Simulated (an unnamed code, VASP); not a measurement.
# Ca3SiS in VASP and in the unnamed code

INCAR

```
PREC = Accurate
ENCUT = 500
EDIFF = 1E-6
ISMEAR = 0
SIGMA = 0.05
LREAL = F
LASPH = T
NELM = 120
ALGO = Normal
ISIF = 2
LWAVE = F
LCHARG = F
GGA = PS
NBANDS = 28
GGA_COMPAT = F
```

Contents of KPOINTS:

```
regular mesh
0
Gamma
  4 4 4
```

POSCAR

```
Ca3SiS
1.0
    5.1714518356      0.0000000000      0.0000000000
    0.0000000000      5.1714518356      0.0000000000
    0.0000000000      0.0000000000      5.1714518356
Si S Ca
1 1 3
Direct
    0.0000000000      0.0000000000      0.0000000000
    0.5000000000      0.5000000000      0.5000000000
    0.5000000000      0.5000000000      0.0000000000
    0.5000000000      0.0000000000      0.5000000000
    0.0000000000      0.5000000000      0.5000000000
```

Input for the unnamed code:

```yaml
crystal:
  lattice:
    - [5.1714518356, 0.0, 0.0]
    - [0.0, 5.1714518356, 0.0]
    - [0.0, 0.0, 5.1714518356]
  atoms:
    - { symbol: Si, position: [0.0, 0.0, 0.0] }
    - { symbol: S, position: [0.5, 0.5, 0.5] }
    - { symbol: Ca, position: [0.5, 0.5, 0.0] }
    - { symbol: Ca, position: [0.5, 0.0, 0.5] }
    - { symbol: Ca, position: [0.0, 0.5, 0.5] }
basis:
  ecutwfc: 420
kpoints:
  mp_grid: { grid: [4, 4, 4] }
hamiltonian:
  xc: pbesol
scf:
  occupations: { method: gaussian, width: 0.05 }
output:
  forces: true
  stress: true
  eigenvalues: true
```

Alike in both runs: task single point; functional PBEsol; k mesh 4 × 4 × 4; occupations gaussian, width 0.05 eV; no spin polarisation.

|  | VASP | unnamed code |
| --- | --- | --- |
| version | VASP 6.6.1 | unnamed code |
| potentials or method | VASP PAW PBE potentials, release 64 (Si, S, Ca_sv) | scalar-relativistic, plane waves, PAW |
| plane-wave cutoff (eV) | 500 | 420 |
| valence electrons in the cell | 40 | 40 |

The unnamed code gave:

```
gap on the k mesh at the Fermi level (eV) : 0.04
least direct gap on the mesh (eV)         : 0.04
pressure (GPa)                            : -0.1
```

Which values does VASP return?

gap on the k mesh at the Fermi level (eV): 0.03; least direct gap on the mesh (eV): 0.03; pressure (GPa): 0.0.

VASP's potentials were made for PBE, not for PBEsol. With one functional, cell and mesh, what is left measures potentials, basis and numerics.

Cost of the runs:

|  | VASP | unnamed code |
| --- | --- | --- |
| wall time | not given | 6.5 s |
| run on | 1 core | 1 thread |
| processor | Intel Xeon 8259CL | Arm Neoverse N1 |
| launch command | `mpirun -np 1 vasp_std > vasp.out` | `dft run input.yaml --threads 1 --pin off --max-ram 1228MiB --backend cpu --events-out ev --progress --plain --runs-dir out` |

Each run was timed once on a host shared with other jobs, which can slow it. A time includes anything else that the run computed. The unnamed code was a development build.
